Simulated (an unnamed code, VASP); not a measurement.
**TaN: VASP beside the unnamed code**

```
CELL_PARAMETERS angstrom
3.12453 0.00000 0.00000
-1.56226 2.70592 0.00000
0.00000 0.00000 6.04511
ATOMIC_POSITIONS crystal
Ta 0.33333 0.66667 0.02994
Ta 0.66667 0.33333 0.52994
N 0.33333 0.66667 0.35506
N 0.66667 0.33333 0.85506
```

Alike in both runs: task relaxation of cell and atoms; functional PBEsol; k mesh 15 × 15 × 8; occupations gaussian, width 0.1 eV; no spin polarisation.

```csv
,VASP,unnamed code
version,VASP 6.6.1,unnamed code
potentials or method,"VASP PAW PBE potentials, release 64 (Ta_pv, N)","scalar-relativistic, plane waves, PAW"
plane-wave cutoff (eV),600,520
valence electrons in the cell,32,36
```

VASP gave:

| Quantity | Value |
| --- | --- |
| gap on the k mesh at the Fermi level, each at its own relaxed structure (eV) | none |
| relaxed volume (Å³/atom) | 12.80 |
| relaxed length of the cell vector where the two differ most in proportion (Å) | 6.061 |

Task: What did the unnamed code give for the same quantities?

Result: gap on the k mesh at the Fermi level, each at its own relaxed structure (eV): none; relaxed volume (Å³/atom): 12.77; relaxed length of the cell vector where the two differ most in proportion (Å): 6.052.

VASP's potentials were made for PBE, not for PBEsol, and the unnamed code warns of the same on its side. A gap of «none» marks a metal or a gap that the smearing closes. VASP's potentials hold 32 valence electrons a cell and the unnamed code's 36, so a difference there can come from the potentials and not from the codes.

Neither program's run includes spin-orbit coupling.

Time and hardware:

- unnamed code: 111 s of wall time on 2 threads of an Arm Neoverse N1, started by `dft run input.yaml --threads 2 --pin off --max-ram 4096MiB --backend cpu --events-out ev --progress --plain --runs-dir out`.

Each run was timed once on a shared host, so it is rough. The unnamed code's time covers its whole relaxation, of 6 steps. The unnamed code was a development build.
